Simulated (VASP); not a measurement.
# Si3O (R-3c) in VASP: a series of runs, part 3 of 3

VASP 6.6.1. Earlier steps stand in the parts before.

**4. Single point, PBE**

This run uses another cell than the first one, of 12.89 Å³/atom.

Input file INCAR:

```
SYSTEM = Si3O
PREC = Accurate ; ENCUT = 600
EDIFF = 1E-6 ; ISMEAR = 0
SIGMA = 0.1 ; LREAL = .FALSE.
LASPH = .TRUE. ; NELM = 120
ALGO = Normal ; ISIF = 2
LWAVE = .FALSE. ; LCHARG = .FALSE.
GGA = PE ; NBANDS = 28
GGA_COMPAT = .FALSE.
```

Input file KPOINTS:

```
regular mesh
0
G
  12 12 12
  0 0 0
```

Input file POSCAR:

```
Si3O
1.0
    2.7646714935      1.5961838310      3.8959073510
   -2.7646714935      1.5961838310      3.8959073510
    0.0000000000     -3.1923676620      3.8959073510
Si O
6 2
Direct
    0.0198798874      0.4801201126      0.7500000000
    0.7500000000      0.0198798874      0.4801201126
    0.4801201126      0.7500000000      0.0198798874
    0.9801201126      0.5198798874      0.2500000000
    0.2500000000      0.9801201126      0.5198798874
    0.5198798874      0.2500000000      0.9801201126
    0.5000000000      0.5000000000      0.5000000000
    0.0000000000      0.0000000000      0.0000000000
```

Potentials or basis: VASP PAW PBE potentials, release 64 (Si, O).

Command:

```bash
> cat potpaw_PBE.64/Si/POTCAR potpaw_PBE.64/O/POTCAR > POTCAR
> mpirun -np 1 vasp_std > vasp.out
```

OUTCAR:

```text
SYSTEM = Si3O
   PREC = Accurate
   ENCUT = 600
   EDIFF = 1E-6
   ISMEAR = 0
   LREAL = .FALSE.
   LASPH = .TRUE.
   NELM = 120
   ISIF = 2
   GGA = PE

 ion  position               nearest neighbor table
   1  0.020  0.480  0.750-   7 2.26   8 2.26   4 2.53   4 2.53   2 2.58   3 2.58   5 2.82   6 2.82
                             5 2.82   6 2.82
   2  0.750  0.020  0.480-   7 2.26   8 2.26   5 2.53   5 2.53   1 2.58   3 2.58   4 2.82   6 2.82
                             6 2.82   4 2.82
   3  0.480  0.750  0.020-   8 2.26   7 2.26   6 2.53   6 2.53   1 2.58   2 2.58   4 2.82   5 2.82
                             5 2.82   4 2.82
   4  0.980  0.520  0.250-   7 2.26   8 2.26   1 2.53   1 2.53   6 2.58   5 2.58   2 2.82   3 2.82
                             3 2.82   2 2.82
   5  0.250  0.980  0.520-   7 2.26   8 2.26   2 2.53   2 2.53   4 2.58   6 2.58   1 2.82   3 2.82
                             3 2.82   1 2.82
   6  0.520  0.250  0.980-   8 2.26   7 2.26   3 2.53   3 2.53   4 2.58   5 2.58   1 2.82   2 2.82
                             2 2.82   1 2.82
   7  0.500  0.500  0.500-   2 2.26   5 2.26   4 2.26   1 2.26   3 2.26   6 2.26
   8  0.000  0.000  0.000-   3 2.26   6 2.26   4 2.26   1 2.26   5 2.26   2 2.26

  LATTYP: Found a trigonal (rhomboedric) cell.
 ALAT       =     5.0367951494
 COS(alpha) =     0.3974286364

  Lattice vectors:

 A1 = (   2.7646714935,   1.5961838310,   3.8959073510)
 A2 = (  -2.7646714935,   1.5961838310,   3.8959073510)
 A3 = (   0.0000000000,  -3.1923676620,   3.8959073510)

Analysis of symmetry for initial positions (statically):
=====================================================================
 Subroutine PRICEL returns:
 Original cell was already a primitive cell.

 Routine SETGRP: Setting up the symmetry group for a
 trigonal (rhombohedral) supercell.

 Subroutine GETGRP returns: Found 12 space group operations
 (whereof  6 operations were pure point group operations)
 out of a pool of 12 trial point group operations.

The static configuration has the point symmetry S_6 .
 The point group associated with its full space group is D_3d.

Analysis of symmetry for dynamics (positions and initial velocities):
=====================================================================
 Subroutine PRICEL returns:
 Original cell was already a primitive cell.

 Routine SETGRP: Setting up the symmetry group for a
 trigonal (rhombohedral) supercell.

 Subroutine GETGRP returns: Found 12 space group operations
 (whereof  6 operations were pure point group operations)
 out of a pool of 12 trial point group operations.

The dynamic configuration has the point symmetry S_6 .
 The point group associated with its full space group is D_3d.

 Subroutine INISYM returns: Found 12 space group operations
 (whereof  6 operations are pure point group operations),
 and found     1 'primitive' translations

----------------------------------------------------------------------------------------

                                     Primitive cell

  volume of cell :     103.1541

  direct lattice vectors                    reciprocal lattice vectors
[... 57 lines left out ...]
  0.083333 -0.000000  0.000000      6.000000
  0.166667 -0.000000  0.000000      6.000000
  0.250000 -0.000000  0.000000      6.000000
  0.333333 -0.000000 -0.000000      6.000000
  0.416667 -0.000000  0.000000      6.000000
[... 16 lines left out ...]
  0.500000  0.166667  0.000000     12.000000
 -0.416667  0.166667 -0.000000     12.000000
 [... further k-points ...]
   k-points           NKPTS =    189   k-points in BZ     NKDIM =    189   number of bands    NBANDS=     28
   number of dos      NEDOS =    301   number of ions     NIONS =      8
   total plane-waves  NPLWV =  64000
   dimension x,y,z NGX =    40 NGY =   40 NGZ =   40
   dimension x,y,z NGXF=    80 NGYF=   80 NGZF=   80
   ions per type =               6   2
   NGX,Y,Z   is equivalent  to a cutoff of  13.20, 13.20, 13.20 a.u.
   NGXF,Y,Z  is equivalent  to a cutoff of  26.41, 26.41, 26.41 a.u.
 SYSTEM =  Si3O
   PREC   = accura    normal or accurate (medium, high low for compatibility)
   ISTART =      0    job   : 0-new  1-cont  2-samecut
   ICHARG =      2    charge: 1-file 2-atom 10-const
   ISPIN  =      1    spin polarized calculation?
   LNONCOLLINEAR =      F non collinear calculations
   LSORBIT =      F    spin-orbit coupling
   LASPH  =      T    aspherical Exc in radial PAW
   ENCUT  =  600.0 eV  44.10 Ry    6.64 a.u.  10.06 10.06 10.06*2*pi/ulx,y,z
   NELM   =    120;   NELMIN=  2; NELMDL= -5     # of ELM steps
   EDIFF  = 0.1E-05   stopping-criterion for ELM
   LREAL  =      F    real-space projection
   EDIFFG = 0.1E-04   stopping-criterion for IOM
   NSW    =      0    number of steps for IOM
   IBRION =     -1    ionic relax: 0-MD 1-quasi-New 2-CG
   NFREE  =      0    steps in history (QN), initial steepest desc. (CG)
   ISIF   =      2    stress and relaxation
   ISYM   =      2    0-nonsym 1-usesym 2-fastsym
   POTIM  = 0.5000    time-step for ionic-motion
   TEBEG  =    0.0;   TEEND  =   0.0 temperature during run
   PSTRESS=    0.0 pullay stress
   NELECT =      36.0000    total number of electrons
   NUPDOWN=      -1.0000    fix difference up-down
   EMIN   =  10.00;   EMAX   =-10.00  energy-range for DOS
   EFERMI =   0.00;   METHOD = LEGACY
   ISMEAR =     0;   SIGMA  =   0.10  broadening in eV -4-tet -1-fermi 0-gaus
   EFERMI_NEDOS =   21; number of points for ismear=-14 and -15
   IALGO  =     38    algorithm
   IMIX   =      4    mixing-type and parameters
     AMIX     =   0.40;   BMIX     =  1.00
     AMIX_MAG =   1.60;   BMIX_MAG =  1.00
  volume/ion in A,a.u.               =      12.89        87.01
  Fermi-wavevector in a.u.,A,eV,Ry     =   1.152604  2.178106 18.075294  1.328497
  Thomas-Fermi vector in A             =   2.289254
   LORBIT       =      0    0 simple, 1 ext, 2 COOP (PROOUT), +10 PAW based schemes
   GGA     = PE    functional components
   LHFCALC =     F    Hartree Fock is set to
   AEXX    =    0.0000 exact exchange contribution
   IVDW    =     0    specifies the selected vdW correction
   LEPSILON=     F    determine dielectric tensor
   LRPA    =     F    only Hartree local field effects (RPA)
 non-spin polarized calculation
 Gauss-broadening in eV      SIGMA  =   0.10
  energy-cutoff  :      600.00
  volume of cell :      103.15
 maximum number of plane-waves:      3468
   NGX = 21   NGY = 21   NGZ = 21

 number of electron      35.9999998 magnetization

 Free energy of the ion-electron system (eV)
  ---------------------------------------------------
  ext. energy  EPLUGINS =         0.00000000
  ---------------------------------------------------
  free energy    TOTEN  =       -41.07754317 eV

  energy without entropy =      -41.06493397  energy(sigma->0) =      -41.07123857

 E-fermi :   9.4165     XC(G=0): -11.1919

 val. band max:        9.4121504546   @ k =  -0.4167   0.3333   0.3333
 cond. band min:       9.4197765319   @ k =   0.4167   0.1667   0.1667
 fundamental gap:      0.0076260773
 Fermi energy:         9.4165068468

 k-point     1 :       0.0000    0.0000    0.0000
  band No.  band energies     occupation
      1     -10.7238      2.00000
      2     -10.1332      2.00000
      3      -2.6303      2.00000
      4       0.7043      2.00000
      5       0.7043      2.00000
      6       1.6379      2.00000
[... 733 lines left out ...]
     27      13.8461      0.00000
     28      14.8075      0.00000

 [... further k-points ...]

------------------------ aborting loop because EDIFF is reached ----------------------------------------

  FORCE on cell =-STRESS in cart. coord.  units (eV):
  Direction    XX          YY          ZZ          XY          YZ          ZX
  --------------------------------------------------------------------------------------
  -------------------------------------------------------------------------------------
  Total       -0.0443156     -0.0443156     -0.0681227      0.0000000     -0.0000000      0.0000000
  in kB       -0.6883052     -0.6883052     -1.0580740      0.0000000     -0.0000000      0.0000000
  external PRESSURE =      -0.8115614 kB  Pullay stress =       0.0000000 kB

 VOLUME and BASIS-vectors are now :
 -----------------------------------------------------------------------------
  energy-cutoff  :      600.00
  volume of cell :      103.15
      direct lattice vectors                 reciprocal lattice vectors
     2.764671493  1.596183831  3.895907351     0.180853313  0.104415709  0.085559872
    -2.764671493  1.596183831  3.895907351    -0.180853313  0.104415709  0.085559872
     0.000000000 -3.192367662  3.895907351     0.000000000 -0.208831418  0.085559872

 POSITION                                       TOTAL-FORCE (eV/Angst)
 -----------------------------------------------------------------------------------
     -1.27241     -1.59618      4.86988        -0.009141      0.000000     -0.000000
      2.01854     -0.30385      4.86988         0.004570     -0.007916      0.000000
     -0.74613      1.90003      4.86988         0.004570      0.007916      0.000000
      1.27241      1.59618      6.81784         0.009141      0.000000     -0.000000
     -2.01854      0.30385      6.81784        -0.004570      0.007916      0.000000
      0.74613     -1.90003      6.81784        -0.004570     -0.007916      0.000000
      0.00000      0.00000      5.84386         0.000000      0.000000      0.000000
      0.00000      0.00000      0.00000         0.000000      0.000000      0.000000
 -----------------------------------------------------------------------------------
    total drift:                               -0.000000      0.000000      0.000000

  FREE ENERGIE OF THE ION-ELECTRON SYSTEM (eV)
  ---------------------------------------------------
  free  energy   TOTEN  =       -41.0775431682 eV

  energy  without entropy=      -41.0649339652  energy(sigma->0) =      -41.07123857
```

Run time: 10 min. Hardware: 1 thread of AMD EPYC 9755, shared host; peak memory 0.54 GiB.

What came out:

```yaml
Free_energy: -41.0775 eV
Pressure: -0.1 GPa
Largest_force: 0.009 eV/Å
Band_gap_on_the_k_mesh: zero (bands 18 and 19 overlap by 1.39 eV)
```

Forces on the atoms (eV/Å):
```
Si  -0.009  0.000  0.000
Si   0.005 -0.008  0.000
Si   0.005  0.008  0.000
Si   0.009  0.000  0.000
Si  -0.005  0.008  0.000
Si  -0.005 -0.008  0.000
O    0.000  0.000  0.000
O    0.000  0.000  0.000
```

Levels at points of the mesh, in eV from the Fermi level:
| k point | band 14 | band 15 | band 16 | band 17 | band 18 | band 19 | band 20 | band 21 | band 22 | band 23 |
| --- | --- | --- | --- | --- | --- | --- | --- | --- | --- | --- |
| (0.00, 0.00, 0.00) | -4.00 | -4.00 | -1.05 | -1.05 | -0.14 | 0.42 | 0.42 | 1.81 | 2.27 | 3.17 |
| (0.50, 0.00, 0.00) | -4.04 | -3.10 | -3.10 | -0.45 | -0.45 | 0.70 | 0.70 | 2.22 | 2.22 | 2.85 |
| (0.50, 0.50, 0.00) | -3.05 | -2.56 | -2.46 | -0.68 | -0.34 | 0.50 | 0.94 | 0.97 | 1.20 | 2.31 |
| (0.50, 0.50, 0.50) | -4.21 | -2.78 | -2.78 | 0.65 | 0.65 | 0.65 | 0.65 | 3.71 | 3.71 | 3.71 |
